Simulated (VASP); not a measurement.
Zn, 4 atoms in the cell. The typed cell holds 4 atoms: a = 5.340 Å, b = 2.670 Å, c = 4.966 Å, α = 90.00°, β = 90.00°, γ = 120.00°. 

* Program: VASP 6.6.1
* Task: single point
* Functional: PBEsol
* Potentials or basis: VASP PAW PBE potentials, release 64 (Zn)
* Cutoff: 400 eV
* k mesh: 4 × 8 × 4
* Occupations: fermi-dirac, width 0.08 eV
* Spin: no spin polarisation
* Dipole correction: no
* Further INCAR settings: ALGO = Normal; EDIFF = 1e-06; NBANDS = 32

Potentials or basis: VASP PAW PBE potentials, release 64 (Zn).

Command:

```sh
$ cat potpaw_PBE.64/Zn/POTCAR > POTCAR
$ mpirun -np 1 vasp_std > vasp.out
```

Hardware: 1 thread of Intel(R) Xeon(R) Platinum 8375C CPU @ 2.90GHz (Ice Lake), with other jobs on the host.

How long does it take, and how much memory?

Run time: 49 s on 1 thread of Intel(R) Xeon(R) Platinum 8375C CPU @ 2.90GHz (Ice Lake) (shared host), peak memory 0.19 GiB. Counts: scf iterations 13, k points 68.
